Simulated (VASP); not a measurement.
AcSe, 2 atoms in the cell. Symmetry: Fm-3m, No. 225, cubic system. Conventional cell: a = 6.397 Å, b = 6.397 Å, c = 6.397 Å, α = 90.00°, β = 90.00°, γ = 90.00°. Within 4.2 Å of Ac (site symmetry m-3m) lie 6 Se at 3.20 Å. Se (site symmetry m-3m) has 6 Ac at 3.20 Å within 4.2 Å. 

| Property | Result |
| --- | --- |
| Program | VASP 6.6.1 |
| Task | single point |
| Functional | PBE |
| Potentials or basis | VASP PAW PBE potentials, release 64 (Ac, Se) |
| Cutoff | 500 eV |
| k mesh | 10 × 10 × 10 |
| Occupations | gaussian, width 0.05 eV |
| Spin | no spin polarisation |
| Dipole correction | no |
| Further INCAR settings | ALGO = Normal; EDIFF = 1e-06; NBANDS = 16 |

Potentials or basis: VASP PAW PBE potentials, release 64 (Ac, Se).

Launch:

```bash
$ cat potpaw_PBE.64/Ac/POTCAR potpaw_PBE.64/Se/POTCAR > POTCAR
$ mpirun -np 1 vasp_std > vasp.out
```

Hardware: 1 thread of Intel Xeon 8259CL, with other jobs on the host.

Task: How long does it take, and how much memory?

Result: Wall time 51 s on 1 thread of Intel Xeon 8259CL, on a shared host, peak memory 0.25 GiB. Counts: scf iterations 14, k points 47.
